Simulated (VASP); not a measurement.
# Si (Fd-3m) in VASP: notebook, part 2 of 3

VASP 6.6.1. The steps go on from the part before.

### Step 3. Single point, PBE

Input file INCAR:

```
SYSTEM = Si
PREC = Accurate
ENCUT = 500
EDIFF = 1E-6
ISMEAR = -1
SIGMA = 0.01
LREAL = .FALSE.
LASPH = .TRUE.
NELM = 120
ALGO = Normal
ISIF = 2
LWAVE = .FALSE.
LCHARG = .FALSE.
GGA = PE
NBANDS = 11
GGA_COMPAT = .FALSE.
```

Input file KPOINTS:

```
regular mesh
0
G
  9 9 9
  0 0 0
```

Input file POSCAR:

```
Si
1.0
    0.0000000000      2.7350069755      2.7350069755
    2.7350069755      0.0000000000      2.7350069755
    2.7350069755      2.7350069755      0.0000000000
Si
2
Direct
    0.7499999999      0.7499999999      0.7499999999
    0.4999999999      0.4999999999      0.4999999999
```

Potentials or basis: VASP PAW PBE potentials, release 64 (Si).

Started as:

```bash
$ cat potpaw_PBE.64/Si/POTCAR > POTCAR
$ mpirun -np 1 vasp_std > vasp.out
```

OUTCAR:

```text
SYSTEM = Si
   PREC = Accurate
   ENCUT = 500
   EDIFF = 1E-6
   ISMEAR = -1
   LREAL = .FALSE.
   LASPH = .TRUE.
   NELM = 120
   ISIF = 2
   GGA = PE

 ion  position               nearest neighbor table
   1  0.750  0.750  0.750-   2 2.37   2 2.37   2 2.37   2 2.37
   2  0.500  0.500  0.500-   1 2.37   1 2.37   1 2.37   1 2.37

  LATTYP: Found a face centered cubic cell.
 ALAT       =     5.4700139510

  Lattice vectors:

 A1 = (   0.0000000000,   2.7350069755,   2.7350069755)
 A2 = (   2.7350069755,   0.0000000000,   2.7350069755)
 A3 = (   2.7350069755,   2.7350069755,   0.0000000000)

Analysis of symmetry for initial positions (statically):
=====================================================================
 Subroutine PRICEL returns:
 Original cell was already a primitive cell.

 Routine SETGRP: Setting up the symmetry group for a
 face centered cubic supercell.

 Subroutine GETGRP returns: Found 48 space group operations
 (whereof 24 operations were pure point group operations)
 out of a pool of 48 trial point group operations.

The static configuration has the point symmetry T_d .
 The point group associated with its full space group is O_h .

Analysis of symmetry for dynamics (positions and initial velocities):
=====================================================================
 Subroutine PRICEL returns:
 Original cell was already a primitive cell.

 Routine SETGRP: Setting up the symmetry group for a
 face centered cubic supercell.

 Subroutine GETGRP returns: Found 48 space group operations
 (whereof 24 operations were pure point group operations)
 out of a pool of 48 trial point group operations.

The dynamic configuration has the point symmetry T_d .
 The point group associated with its full space group is O_h .

 Subroutine INISYM returns: Found 48 space group operations
 (whereof 24 operations are pure point group operations),
 and found     1 'primitive' translations

----------------------------------------------------------------------------------------

                                     Primitive cell

  volume of cell :      40.9171

  direct lattice vectors                    reciprocal lattice vectors
     0.000000000  2.735006976  2.735006976    -0.182814890  0.182814890  0.182814890
     2.735006976  0.000000000  2.735006976     0.182814890 -0.182814890  0.182814890
     2.735006976  2.735006976  0.000000000     0.182814890  0.182814890 -0.182814890

  length of vectors
     3.867883958  3.867883958  3.867883958     0.316644678  0.316644678  0.316644678

  position of ions in fractional coordinates (direct lattice)
     0.750000000  0.750000000  0.750000000
     0.500000000  0.500000000  0.500000000

  ion indices of the primitive-cell ions
   primitive index   ion index
                 1           1
                 2           2

----------------------------------------------------------------------------------------

 KPOINTS: regular mesh

Automatic generation of k-mesh.
 Grid dimensions read from file:
 generate k-points for:    9    9    9

 Generating k-lattice:

  Cartesian coordinates                     Fractional coordinates (reciprocal lattice)
    -0.020312766  0.020312766  0.020312766     0.111111111  0.000000000  0.000000000
     0.020312766 -0.020312766  0.020312766     0.000000000  0.111111111  0.000000000
     0.020312766  0.020312766 -0.020312766     0.000000000  0.000000000  0.111111111

  Length of vectors
     0.035182742  0.035182742  0.035182742

  Shift w.r.t. Gamma in fractional coordinates (k-lattice)
     0.000000000  0.000000000  0.000000000

 Subroutine IBZKPT returns following result:
 ===========================================

 Found     35 irreducible k-points:

 Following reciprocal coordinates:
            Coordinates               Weight
  0.000000  0.000000  0.000000      1.000000
  0.111111  0.000000  0.000000      8.000000
  0.222222  0.000000  0.000000      8.000000
  0.333333  0.000000  0.000000      8.000000
  0.444444  0.000000  0.000000      8.000000
  0.111111  0.111111  0.000000      6.000000
[... 16 lines left out ...]
 -0.333333  0.333333  0.000000     12.000000
  0.444444  0.444444  0.000000      6.000000
 [... further k-points ...]
   k-points           NKPTS =     35   k-points in BZ     NKDIM =     35   number of bands    NBANDS=     11
   number of dos      NEDOS =    301   number of ions     NIONS =      2
   total plane-waves  NPLWV =  21952
   dimension x,y,z NGX =    28 NGY =   28 NGZ =   28
   dimension x,y,z NGXF=    56 NGYF=   56 NGZF=   56
   ions per type =               2
   NGX,Y,Z   is equivalent  to a cutoff of  12.03, 12.03, 12.03 a.u.
   NGXF,Y,Z  is equivalent  to a cutoff of  24.07, 24.07, 24.07 a.u.
 SYSTEM =  Si
   PREC   = accura    normal or accurate (medium, high low for compatibility)
   ISTART =      0    job   : 0-new  1-cont  2-samecut
   ICHARG =      2    charge: 1-file 2-atom 10-const
   ISPIN  =      1    spin polarized calculation?
   LNONCOLLINEAR =      F non collinear calculations
   LSORBIT =      F    spin-orbit coupling
   LASPH  =      T    aspherical Exc in radial PAW
   ENCUT  =  500.0 eV  36.75 Ry    6.06 a.u.   7.05  7.05  7.05*2*pi/ulx,y,z
   NELM   =    120;   NELMIN=  2; NELMDL= -5     # of ELM steps
   EDIFF  = 0.1E-05   stopping-criterion for ELM
   LREAL  =      F    real-space projection
   EDIFFG = 0.1E-04   stopping-criterion for IOM
   NSW    =      0    number of steps for IOM
   IBRION =     -1    ionic relax: 0-MD 1-quasi-New 2-CG
   NFREE  =      0    steps in history (QN), initial steepest desc. (CG)
   ISIF   =      2    stress and relaxation
   ISYM   =      2    0-nonsym 1-usesym 2-fastsym
   POTIM  = 0.5000    time-step for ionic-motion
   TEBEG  =    0.0;   TEEND  =   0.0 temperature during run
   PSTRESS=    0.0 pullay stress
   NELECT =       8.0000    total number of electrons
   NUPDOWN=      -1.0000    fix difference up-down
   EMIN   =  10.00;   EMAX   =-10.00  energy-range for DOS
   EFERMI =   0.00;   METHOD = LEGACY
   ISMEAR =    -1;   SIGMA  =   0.01  broadening in eV -4-tet -1-fermi 0-gaus
   EFERMI_NEDOS =   21; number of points for ismear=-14 and -15
   IALGO  =     38    algorithm
   IMIX   =      4    mixing-type and parameters
     AMIX     =   0.40;   BMIX     =  1.00
     AMIX_MAG =   1.60;   BMIX_MAG =  1.00
  volume/ion in A,a.u.               =      20.46       138.06
  Fermi-wavevector in a.u.,A,eV,Ry     =   0.950174  1.795568 12.283752  0.902830
  Thomas-Fermi vector in A             =   2.078526
   LORBIT       =      0    0 simple, 1 ext, 2 COOP (PROOUT), +10 PAW based schemes
   GGA     = PE    functional components
   LHFCALC =     F    Hartree Fock is set to
   AEXX    =    0.0000 exact exchange contribution
   IVDW    =     0    specifies the selected vdW correction
   LEPSILON=     F    determine dielectric tensor
   LRPA    =     F    only Hartree local field effects (RPA)
 non-spin polarized calculation
  energy-cutoff  :      500.00
  volume of cell :       40.92
 maximum number of plane-waves:      1049
   NGX = 15   NGY = 15   NGZ = 15

 number of electron       8.0000000 magnetization

 Free energy of the ion-electron system (eV)
  ---------------------------------------------------
  ext. energy  EPLUGINS =         0.00000000
  ---------------------------------------------------
  free energy    TOTEN  =       -10.84825980 eV

  energy without entropy =      -10.84825980  energy(sigma->0) =      -10.84825980

 E-fermi :   5.8687     XC(G=0):  -9.3244

 val. band max:        5.6094062180   @ k =   0.0000   0.0000   0.0000
 cond. band min:       6.2338391082   @ k =   0.4444   0.4444   0.0000
 fundamental gap:      0.6244328902
 Fermi energy:         5.8686603884

 k-point     1 :       0.0000    0.0000    0.0000
  band No.  band energies     occupation
      1      -6.2006      2.00000
      2       5.6094      2.00000
      3       5.6094      2.00000
      4       5.6094      2.00000
      5       8.1659      0.00000
      6       8.1659      0.00000
      7       8.1659      0.00000
      8       8.7352      0.00000
      9      13.3181      0.00000
     10      13.3181      0.00000
     11      13.4838      0.00000
[... 309 lines left out ...]
 k-point    24 :       0.4444    0.4444    0.0000
  band No.  band energies     occupation
      1      -2.9444      2.00000
      2      -1.2616      2.00000
      3       2.8651      2.00000
      4       2.8651      2.00000
      5       6.2338      0.00000
      6       6.6341      0.00000
      7      14.8225      0.00000
      8      14.8225      0.00000
      9      17.0652      0.00000
     10      17.2473      0.00000
     11      17.2508      0.00000

 [... further k-points ...]
[... 5 lines left out ...]
  --------------------------------------------------------------------------------------
  -------------------------------------------------------------------------------------
  Total       -0.0165758     -0.0165758     -0.0165758     -0.0000000     -0.0000000      0.0000000
  in kB       -0.6490516     -0.6490516     -0.6490516     -0.0000000     -0.0000000      0.0000000
  external PRESSURE =      -0.6490516 kB  Pullay stress =       0.0000000 kB

 VOLUME and BASIS-vectors are now :
 -----------------------------------------------------------------------------
  energy-cutoff  :      500.00
  volume of cell :       40.92
      direct lattice vectors                 reciprocal lattice vectors
     0.000000000  2.735006976  2.735006976    -0.182814890  0.182814890  0.182814890
     2.735006976  0.000000000  2.735006976     0.182814890 -0.182814890  0.182814890
     2.735006976  2.735006976  0.000000000     0.182814890  0.182814890 -0.182814890

 POSITION                                       TOTAL-FORCE (eV/Angst)
 -----------------------------------------------------------------------------------
      4.10251      4.10251      4.10251         0.000000      0.000000      0.000000
      2.73501      2.73501      2.73501        -0.000000     -0.000000     -0.000000
 -----------------------------------------------------------------------------------
    total drift:                                0.000000      0.000000     -0.000000

  FREE ENERGIE OF THE ION-ELECTRON SYSTEM (eV)
  ---------------------------------------------------
  free  energy   TOTEN  =       -10.8482598031 eV

  energy  without entropy=      -10.8482598031  energy(sigma->0) =      -10.84825980
```

stdout:

```text
POSCAR found type information on POSCAR Si
 POSCAR found :  1 types and       2 ions
 scaLAPACK will be used
 LDA part: xc-table for (Slater+PW92), standard interpolation
 POSCAR, INCAR and KPOINTS ok, starting setup
 FFT: planning ... GRIDC
 FFT: planning ... GRID_SOFT
 FFT: planning ... GRID
 WAVECAR not read
 entering main loop
```

Wall time 15 s (1 thread of Intel Xeon 8481C, shared host); peak memory 0.15 GiB.

Results:

- Free energy: -10.8483 eV
- Pressure: -0.1 GPa
- Band gap on the k mesh: 0.62 eV (least direct gap 2.56 eV)

Caveat: an odd mesh through Γ misses points on the zone boundary, where band edges can lie.

### Step 4. Single point, LDA

Input file INCAR:

```
ALGO = Normal
EDIFF = 1E-6
ENCUT = 500
GGA_COMPAT = F
ISIF = 2
ISMEAR = -1
LASPH = T
LCHARG = F
LREAL = F
LWAVE = F
NBANDS = 11
NELM = 120
PREC = Accurate
SIGMA = 0.01
```

Input file KPOINTS:

```
k-points
0
Gamma
  9 9 9
```

POSCAR is that of step 3.

Potentials or basis: VASP PAW LDA potentials, release 64 (Si).

Started as:

```bash
$ cat potpaw_LDA.64/Si/POTCAR > POTCAR
$ mpirun -np 1 vasp_std > vasp.out
```

OUTCAR:

```text
EDIFF = 1E-6
   ENCUT = 500
   ISIF = 2
   ISMEAR = -1
   LASPH = T
   LREAL = F
   NELM = 120
   PREC = Accurate

 ion  position               nearest neighbor table
   1  0.750  0.750  0.750-   2 2.37   2 2.37   2 2.37   2 2.37
   2  0.500  0.500  0.500-   1 2.37   1 2.37   1 2.37   1 2.37

  LATTYP: Found a face centered cubic cell.
 ALAT       =     5.4700139510

  Lattice vectors:

 A1 = (   0.0000000000,   2.7350069755,   2.7350069755)
 A2 = (   2.7350069755,   0.0000000000,   2.7350069755)
 A3 = (   2.7350069755,   2.7350069755,   0.0000000000)

Analysis of symmetry for initial positions (statically):
=====================================================================
 Subroutine PRICEL returns:
 Original cell was already a primitive cell.

 Routine SETGRP: Setting up the symmetry group for a
 face centered cubic supercell.

 Subroutine GETGRP returns: Found 48 space group operations
 (whereof 24 operations were pure point group operations)
 out of a pool of 48 trial point group operations.

The static configuration has the point symmetry T_d .
 The point group associated with its full space group is O_h .
[... 164 lines left out ...]
 cond. band min:       6.0682430396   @ k =   0.4444   0.4444   0.0000
 fundamental gap:      0.5163364381
 Fermi energy:         5.8229790900

 k-point     1 :       0.0000    0.0000    0.0000
  band No.  band energies     occupation
      1      -6.2593      2.00000
      2       5.5519      2.00000
      3       5.5519      2.00000
      4       5.5519      2.00000
      5       8.0660      0.00000
      6       8.0660      0.00000
      7       8.0660      0.00000
      8       8.5153      0.00000
      9      13.1376      0.00000
     10      13.2672      0.00000
     11      13.2672      0.00000
[... 309 lines left out ...]
 k-point    24 :       0.4444    0.4444    0.0000
  band No.  band energies     occupation
      1      -3.0031      2.00000
      2      -1.3220      2.00000
      3       2.8027      2.00000
      4       2.8027      2.00000
      5       6.0682      0.00000
      6       6.4661      0.00000
      7      14.6611      0.00000
      8      14.6611      0.00000
      9      17.0047      0.00000
     10      17.1075      0.00000
     11      17.1095      0.00000

 [... further k-points ...]
[... 5 lines left out ...]
  --------------------------------------------------------------------------------------
  -------------------------------------------------------------------------------------
  Total       -0.8460068     -0.8460068     -0.8460068     -0.0000000     -0.0000000     -0.0000000
  in kB      -33.1267712    -33.1267712    -33.1267712     -0.0000000     -0.0000000     -0.0000000
  external PRESSURE =     -33.1267712 kB  Pullay stress =       0.0000000 kB

 VOLUME and BASIS-vectors are now :
 -----------------------------------------------------------------------------
  energy-cutoff  :      500.00
  volume of cell :       40.92
      direct lattice vectors                 reciprocal lattice vectors
     0.000000000  2.735006976  2.735006976    -0.182814890  0.182814890  0.182814890
     2.735006976  0.000000000  2.735006976     0.182814890 -0.182814890  0.182814890
     2.735006976  2.735006976  0.000000000     0.182814890  0.182814890 -0.182814890

 POSITION                                       TOTAL-FORCE (eV/Angst)
 -----------------------------------------------------------------------------------
      4.10251      4.10251      4.10251         0.000000      0.000000      0.000000
      2.73501      2.73501      2.73501        -0.000000     -0.000000     -0.000000
 -----------------------------------------------------------------------------------
    total drift:                                0.000000      0.000000      0.000000

  FREE ENERGIE OF THE ION-ELECTRON SYSTEM (eV)
  ---------------------------------------------------
  free  energy   TOTEN  =       -11.9022393153 eV

  energy  without entropy=      -11.9022393153  energy(sigma->0) =      -11.90223932
```

OSZICAR:

```text
N       E                     dE             d eps       ncg     rms          rms(c)
DAV:   1     0.757002695896E+01    0.75700E+01   -0.33008E+03   770   0.578E+02
DAV:   2    -0.115580108468E+02   -0.19128E+02   -0.18523E+02  1078   0.840E+01
DAV:   3    -0.121442321593E+02   -0.58622E+00   -0.58505E+00   974   0.135E+01
DAV:   4    -0.121494214176E+02   -0.51893E-02   -0.51878E-02   931   0.164E+00
DAV:   5    -0.121494743436E+02   -0.52926E-04   -0.52925E-04  1006   0.149E-01    0.487E+00
DAV:   6    -0.119805351414E+02    0.16894E+00   -0.93768E-02   860   0.121E+00    0.291E+00
DAV:   7    -0.119020305028E+02    0.78505E-01   -0.17092E-01   878   0.169E+00    0.202E-01
DAV:   8    -0.119022540145E+02   -0.22351E-03   -0.73734E-03   869   0.467E-01    0.780E-02
DAV:   9    -0.119022336819E+02    0.20333E-04   -0.19227E-04   951   0.752E-02    0.605E-02
DAV:  10    -0.119022394597E+02   -0.57778E-05   -0.14743E-05   895   0.225E-02    0.234E-02
DAV:  11    -0.119022393153E+02    0.14443E-06   -0.78214E-07   606   0.474E-03
   1 F= -.11902239E+02 E0= -.11902239E+02  d E =-.976115E-13
```

Wall time 11 s (1 thread of Intel Xeon 8481C, shared host); peak memory 0.13 GiB.

What came out:

```yaml
Free_energy: -11.9022 eV
Pressure: -3.3 GPa
Band_gap_on_the_k_mesh: 0.52 eV (least direct gap 2.51 eV)
```

Levels at points of the mesh, in eV from the valence-band top:
```
           k point  band 2  band 3  band 4  band 5  band 6  band 7
(0.00, 0.00, 0.00)    0.00    0.00    0.00    2.51    2.51    2.51
```

Caveat: the cell stands under tension; an odd mesh through Γ misses points on the zone boundary, where band edges can lie.

(Part 2 of 3 ends here.)
